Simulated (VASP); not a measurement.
# CdTe (F-43m) in VASP: single point with PBE

Aim: the single point of CdTe with PBE.

All numbers are computed with VASP 6.6.1; they aren't measurements. Logs are shortened: lines on timing, memory, paths and dates and some standing lists are left out, and cuts for length are marked.

## Step 1: The cell of the first run

It takes space group F-43m (No. 216, cubic). The conventional cell has a = 6.564 Å, b = 6.564 Å, c = 6.564 Å, α = 90.00°, β = 90.00°, γ = 90.00°. Cd (site symmetry -43m) has 4 Te at 2.84 Å within 3.7 Å. Within 3.7 Å of Te (site symmetry -43m) lie 4 Cd at 2.84 Å.

## Step 2: Single point, PBE

Input file POSCAR:

```
CdTe
1.0
    0.0000000000      3.2821140000      3.2821140000
    3.2821140000      0.0000000000      3.2821140000
    3.2821140000      3.2821140000      0.0000000000
Cd Te
1 1
Direct
    0.0000000000      0.0000000000      0.0000000000
    0.2500000000      0.2500000000      0.2500000000
```

Input file INCAR.step1:

```
SYSTEM = CdTe
PREC     = Accurate       ! precision mode
ENCUT    = 400            ! plane-wave cutoff, eV
EDIFF    = 1E-6           ! SCF threshold, eV
ISMEAR   = 0              ! smearing method
SIGMA    = 0.01           ! smearing width, eV
LREAL    = .False.        ! projectors in reciprocal space
LASPH    = .True.         ! aspherical terms in the spheres
NELM     = 120            ! most SCF steps
ALGO     = Normal         ! electronic algorithm
ISIF     = 2              ! what is computed and relaxed
LWAVE    = .False.        ! write WAVECAR
LCHARG   = .True.         ! write CHGCAR
GGA      = PE             ! functional
NBANDS   = 16             ! bands
GGA_COMPAT= .False.      
NEDOS    = 2001           ! points of the DOS
LORBIT   = 11             ! projections on sites
```

Input file KPOINTS.step1:

```
Automatic mesh
0
Gamma
  6 6 6
  0 0 0
```

Input file INCAR.step2:

```
SYSTEM = CdTe
PREC     = Accurate       ! precision mode
ENCUT    = 400            ! plane-wave cutoff, eV
EDIFF    = 1E-6           ! SCF threshold, eV
ISMEAR   = -5             ! smearing method
SIGMA    = 0.01           ! smearing width, eV
LREAL    = .False.        ! projectors in reciprocal space
LASPH    = .True.         ! aspherical terms in the spheres
NELM     = 120            ! most SCF steps
ALGO     = Normal         ! electronic algorithm
ISIF     = 2              ! what is computed and relaxed
LWAVE    = .False.        ! write WAVECAR
LCHARG   = .False.        ! write CHGCAR
GGA      = PE             ! functional
LORBIT   = 11             ! projections on sites
NEDOS    = 1001           ! points of the DOS
ICHARG   = 11             ! starting density
GGA_COMPAT= .False.
```

Input file KPOINTS.step2:

```
Automatic mesh
0
Gamma
  9 9 9
  0 0 0
```

Potentials or basis: VASP PAW PBE potentials, release 64 (Cd, Te).

Run with:

```console
> cat potpaw_PBE.64/Cd/POTCAR potpaw_PBE.64/Te/POTCAR > POTCAR
> cp INCAR.step1 INCAR
> cp KPOINTS.step1 KPOINTS
> mpirun -np 1 vasp_std > vasp.out
> cp INCAR.step2 INCAR
> cp KPOINTS.step2 KPOINTS
> mpirun -np 1 vasp_std > vasp.out
```

OUTCAR:

```text
SYSTEM = CdTe
   PREC = Accurate
   ENCUT = 400
   EDIFF = 1E-6
   ISMEAR = -5
   LREAL = .False.
   LASPH = .True.
   NELM = 120
   ISIF = 2
   GGA = PE
   LORBIT = 11
   ICHARG = 11

 ion  position               nearest neighbor table
   1  0.000  0.000  0.000-   2 2.84   2 2.84   2 2.84   2 2.84
   2  0.250  0.250  0.250-   1 2.84   1 2.84   1 2.84   1 2.84

  LATTYP: Found a face centered cubic cell.
 ALAT       =     6.5642280000

  Lattice vectors:

 A1 = (   0.0000000000,   3.2821140000,   3.2821140000)
 A2 = (   3.2821140000,   0.0000000000,   3.2821140000)
 A3 = (   3.2821140000,   3.2821140000,   0.0000000000)

Analysis of symmetry for initial positions (statically):
=====================================================================
 Subroutine PRICEL returns:
 Original cell was already a primitive cell.

 Routine SETGRP: Setting up the symmetry group for a
 face centered cubic supercell.

 Subroutine GETGRP returns: Found 24 space group operations
 (whereof 24 operations were pure point group operations)
 out of a pool of 48 trial point group operations.

The static configuration has the point symmetry T_d .

Analysis of symmetry for dynamics (positions and initial velocities):
=====================================================================
 Subroutine PRICEL returns:
 Original cell was already a primitive cell.

 Routine SETGRP: Setting up the symmetry group for a
 face centered cubic supercell.

 Subroutine GETGRP returns: Found 24 space group operations
 (whereof 24 operations were pure point group operations)
 out of a pool of 48 trial point group operations.

The dynamic configuration has the point symmetry T_d .

 Subroutine INISYM returns: Found 24 space group operations
 (whereof 24 operations are pure point group operations),
 and found     1 'primitive' translations

----------------------------------------------------------------------------------------

                                     Primitive cell

  volume of cell :      70.7117

  direct lattice vectors                    reciprocal lattice vectors
     0.000000000  3.282114000  3.282114000    -0.152340839  0.152340839  0.152340839
     3.282114000  0.000000000  3.282114000     0.152340839 -0.152340839  0.152340839
     3.282114000  3.282114000  0.000000000     0.152340839  0.152340839 -0.152340839

  length of vectors
     4.641610132  4.641610132  4.641610132     0.263862073  0.263862073  0.263862073

  position of ions in fractional coordinates (direct lattice)
     0.000000000  0.000000000  0.000000000
     0.250000000  0.250000000  0.250000000

  ion indices of the primitive-cell ions
   primitive index   ion index
                 1           1
                 2           2

----------------------------------------------------------------------------------------

 KPOINTS: Automatic mesh

Automatic generation of k-mesh.
 Grid dimensions read from file:
 generate k-points for:    9    9    9

 Generating k-lattice:

  Cartesian coordinates                     Fractional coordinates (reciprocal lattice)
    -0.016926760  0.016926760  0.016926760     0.111111111  0.000000000  0.000000000
     0.016926760 -0.016926760  0.016926760     0.000000000  0.111111111  0.000000000
     0.016926760  0.016926760 -0.016926760     0.000000000  0.000000000  0.111111111

  Length of vectors
     0.029318008  0.029318008  0.029318008

  Shift w.r.t. Gamma in fractional coordinates (k-lattice)
     0.000000000  0.000000000  0.000000000

 TETIRR: Found    115 inequivalent tetrahedra from     4374

 Subroutine IBZKPT returns following result:
 ===========================================

 Found     35 irreducible k-points:

 Following reciprocal coordinates:
            Coordinates               Weight
  0.000000  0.000000  0.000000      1.000000
  0.111111  0.000000  0.000000      8.000000
  0.222222  0.000000  0.000000      8.000000
  0.333333  0.000000  0.000000      8.000000
  0.444444  0.000000  0.000000      8.000000
  0.111111  0.111111  0.000000      6.000000
[... 16 lines left out ...]
 -0.333333  0.333333  0.000000     12.000000
  0.444444  0.444444  0.000000      6.000000
 [... further k-points ...]
   k-points           NKPTS =     35   k-points in BZ     NKDIM =     35   number of bands    NBANDS=     13
   number of dos      NEDOS =   1001   number of ions     NIONS =      2
   total plane-waves  NPLWV =  27000
   dimension x,y,z NGX =    30 NGY =   30 NGZ =   30
   dimension x,y,z NGXF=    60 NGYF=   60 NGZF=   60
   ions per type =               1   1
   NGX,Y,Z   is equivalent  to a cutoff of  10.74, 10.74, 10.74 a.u.
   NGXF,Y,Z  is equivalent  to a cutoff of  21.49, 21.49, 21.49 a.u.
 SYSTEM =  CdTe
   PREC   = accura    normal or accurate (medium, high low for compatibility)
   ISTART =      0    job   : 0-new  1-cont  2-samecut
   ICHARG =     11    charge: 1-file 2-atom 10-const
   ISPIN  =      1    spin polarized calculation?
   LNONCOLLINEAR =      F non collinear calculations
   LSORBIT =      F    spin-orbit coupling
   LASPH  =      T    aspherical Exc in radial PAW
   ENCUT  =  400.0 eV  29.40 Ry    5.42 a.u.   7.57  7.57  7.57*2*pi/ulx,y,z
   NELM   =    120;   NELMIN=  2; NELMDL=  0     # of ELM steps
   EDIFF  = 0.1E-05   stopping-criterion for ELM
   LREAL  =      F    real-space projection
   EDIFFG = 0.1E-04   stopping-criterion for IOM
   NSW    =      0    number of steps for IOM
   IBRION =     -1    ionic relax: 0-MD 1-quasi-New 2-CG
   NFREE  =      0    steps in history (QN), initial steepest desc. (CG)
   ISIF   =      2    stress and relaxation
   ISYM   =      2    0-nonsym 1-usesym 2-fastsym
   POTIM  = 0.5000    time-step for ionic-motion
   TEBEG  =    0.0;   TEEND  =   0.0 temperature during run
   PSTRESS=    0.0 pullay stress
   NELECT =      18.0000    total number of electrons
   NUPDOWN=      -1.0000    fix difference up-down
   EMIN   =  10.00;   EMAX   =-10.00  energy-range for DOS
   EFERMI =   0.00;   METHOD = LEGACY
   ISMEAR =    -5;   SIGMA  =   0.01  broadening in eV -4-tet -1-fermi 0-gaus
   EFERMI_NEDOS =   21; number of points for ismear=-14 and -15
   IALGO  =     38    algorithm
   IMIX   =      4    mixing-type and parameters
     AMIX     =   0.40;   BMIX     =  1.00
     AMIX_MAG =   1.60;   BMIX_MAG =  1.00
  volume/ion in A,a.u.               =      35.36       238.59
  Fermi-wavevector in a.u.,A,eV,Ry     =   1.037533  1.960653 14.646334  1.076475
  Thomas-Fermi vector in A             =   2.171975
   LORBIT       =     11    0 simple, 1 ext, 2 COOP (PROOUT), +10 PAW based schemes
   GGA     = PE    functional components
   LHFCALC =     F    Hartree Fock is set to
   AEXX    =    0.0000 exact exchange contribution
   IVDW    =     0    specifies the selected vdW correction
   LEPSILON=     F    determine dielectric tensor
   LRPA    =     F    only Hartree local field effects (RPA)
 non-spin polarized calculation
 Fermi weights with tetrahedron method with Bloechl corrections
  energy-cutoff  :      400.00
  volume of cell :       70.71
 maximum number of plane-waves:      1299

 number of electron      17.9999993 magnetization

 Free energy of the ion-electron system (eV)
  ---------------------------------------------------
  ext. energy  EPLUGINS =         0.00000000
  ---------------------------------------------------
  free energy    TOTEN  =        -4.80437006 eV

  energy without entropy =       -4.80437006  energy(sigma->0) =       -4.80437006

 E-fermi :   2.0254     XC(G=0):  -8.4144

 val. band max:        2.0101825874   @ k =   0.0000   0.0000   0.0000
 cond. band min:       2.6627443136   @ k =   0.0000   0.0000   0.0000
 fundamental gap:      0.6525617262
 Fermi energy:         2.0254222389

 k-point     1 :       0.0000    0.0000    0.0000
  band No.  band energies     occupation
      1      -8.9510      2.00000
      2      -6.1534      2.00000
      3      -6.1534      2.00000
      4      -6.1534      2.00000
      5      -5.9185      2.00000
      6      -5.9185      2.00000
      7       2.0102      2.00000
      8       2.0102      2.00000
      9       2.0102      2.00000
     10       2.6627      0.00000
     11       6.6340      0.00000
     12       6.6340      0.00000
     13       6.6340      0.00000

 k-point     2 :       0.1111    0.0000    0.0000
  band No.  band energies     occupation
      1      -8.9085      2.00000
      2      -6.1459      2.00000
      3      -6.1459      2.00000
      4      -6.1196      2.00000
      5      -5.9194      2.00000
      6      -5.9194      2.00000
      7       0.9742      2.00000
      8       1.9081      2.00000
      9       1.9081      2.00000
     10       3.4604      0.00000
     11       6.5862      0.00000
     12       6.7968      0.00000
     13       6.7968      0.00000

 k-point     3 :       0.2222    0.0000    0.0000
  band No.  band energies     occupation
      1      -8.8004      2.00000
      2      -6.1271      2.00000
      3      -6.1271      2.00000
      4      -6.0078      2.00000
      5      -5.9197      2.00000
      6      -5.9197      2.00000
      7      -0.3159      2.00000
      8       1.6758      2.00000
      9       1.6758      2.00000
     10       3.9127      0.00000
     11       7.0640      0.00000
     12       7.1037      0.00000
     13       7.1037      0.00000
[... 305 lines left out ...]
 k-point    23 :      -0.3333    0.3333    0.0000
  band No.  band energies     occupation
      1      -8.5080      2.00000
      2      -6.0623      2.00000
      3      -6.0461      2.00000
      4      -5.9427      2.00000
      5      -5.9142      2.00000
      6      -5.4614      2.00000
      7      -1.9499      2.00000
      8      -0.4320      2.00000
      9       0.7798      2.00000
     10       5.0494      0.00000
     11       7.0512      0.00000
     12       8.7887      0.00000
     13       8.9235      0.00000

 k-point    24 :       0.4444    0.4444    0.0000
  band No.  band energies     occupation
      1      -8.4929      2.00000
      2      -6.0131      2.00000
      3      -6.0131      2.00000
      4      -6.0059      2.00000
      5      -5.8921      2.00000
      6      -5.5111      2.00000
      7      -2.0209      2.00000
      8       0.3121      2.00000
      9       0.3121      2.00000
     10       4.6401      0.00000
     11       4.8126      0.00000
     12      10.3987      0.00000
     13      10.6705      0.00000

 [... further k-points ...]
[... 5 lines left out ...]
  --------------------------------------------------------------------------------------
  -------------------------------------------------------------------------------------
  Total        0.3145576      0.3145576      0.3145576     -0.0000000     -0.0000000     -0.0000000
  in kB        7.1272135      7.1272135      7.1272135     -0.0000000     -0.0000000     -0.0000000
  external PRESSURE =       7.1272135 kB  Pullay stress =       0.0000000 kB

 VOLUME and BASIS-vectors are now :
 -----------------------------------------------------------------------------
  energy-cutoff  :      400.00
  volume of cell :       70.71
      direct lattice vectors                 reciprocal lattice vectors
     0.000000000  3.282114000  3.282114000    -0.152340839  0.152340839  0.152340839
     3.282114000  0.000000000  3.282114000     0.152340839 -0.152340839  0.152340839
     3.282114000  3.282114000  0.000000000     0.152340839  0.152340839 -0.152340839

 POSITION                                       TOTAL-FORCE (eV/Angst)
 -----------------------------------------------------------------------------------
      0.00000      0.00000      0.00000        -0.000000     -0.000000      0.000000
      1.64106      1.64106      1.64106         0.000000      0.000000     -0.000000
 -----------------------------------------------------------------------------------
    total drift:                                0.000000      0.000000      0.000000

  FREE ENERGIE OF THE ION-ELECTRON SYSTEM (eV)
  ---------------------------------------------------
  free  energy   TOTEN  =        -4.8043700621 eV

  energy  without entropy=       -4.8043700621  energy(sigma->0) =       -4.80437006

 total charge

# of ion       s       p       d       tot
------------------------------------------
    1        0.466   0.297   9.528  10.291
    2        1.352   2.042   0.019   3.413
--------------------------------------------------
tot          1.818   2.339   9.547  13.704
```

Run time: 28 s. Hardware: 1 thread of Intel Xeon (Emerald Rapids), shared host; peak memory 0.17 GiB.

What came out:

| Quantity | Value |
| --- | --- |
| Valence electrons inside the program's atomic spheres | Cd 10.29; Te 3.41 |

Caveat: spin-orbit coupling is left out, which moves the levels of the heavy elements.
